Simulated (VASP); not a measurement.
Input of a VASP 6.6.1 run:

File INCAR:

```
PREC = Accurate ; ENCUT = 520
EDIFF = 1E-6 ; ISMEAR = 0
SIGMA = 0.15 ; LREAL = False
LASPH = True ; NELM = 80
ALGO = Normal ; ISIF = 2
LWAVE = False ; LCHARG = True
GGA = PE ; LELF = True
LVHAR = True ; NBANDS = 27
```

File KPOINTS:

```
Automatic mesh
0
Gamma
  18 18 6
```

File POSCAR:

```
Ta3N
1.0
    3.0217748255      0.0000000000      0.0000000000
   -1.5108874128      2.6169337634      0.0000000000
    0.0000000000      0.0000000000      7.5575881873
Ta N
3 1
Direct
    0.0000000000      0.0000000000      0.5000000000
    0.3333333333      0.6666666667      0.2212292987
    0.6666666667      0.3333333333      0.8264049453
    0.0000000000      0.0000000000      0.0000000000
```

Potentials or basis: VASP PAW PBE potentials, release 64 (Ta_pv, N).

Launch:

```console
$ cat potpaw_PBE.64/Ta_pv/POTCAR potpaw_PBE.64/N/POTCAR > POTCAR
$ mpirun -np 1 vasp_std > vasp.out
```

Estimate the pressure.

2.5 GPa.

Predict the band gap on the k mesh.

zero (bands 19 and 20 overlap by 0.59 eV).

Predict the largest force.

4.662 eV/Å.

Stress tensor (GPa, compression positive):
```
3.35 0.00 0.00
0.00 3.35 0.00
0.00 0.00 0.75
```

Caveat: the cell differs from its parent crystal (atom 2 (Ta) moved +0.360 Å along Cartesian [0 0 1]); spin-orbit coupling is left out, which moves the levels of the heavy elements; forces of over 1 eV/Å act on the atoms, so gaps and moduli don't describe the material at rest.

Timing: the PBE single point behind this (4 atoms in its input) needed 2.1 min (wall time) on one MPI rank of Intel Xeon 6975P-C (Granite Rapids). The host was shared with other jobs, which can slow a run.
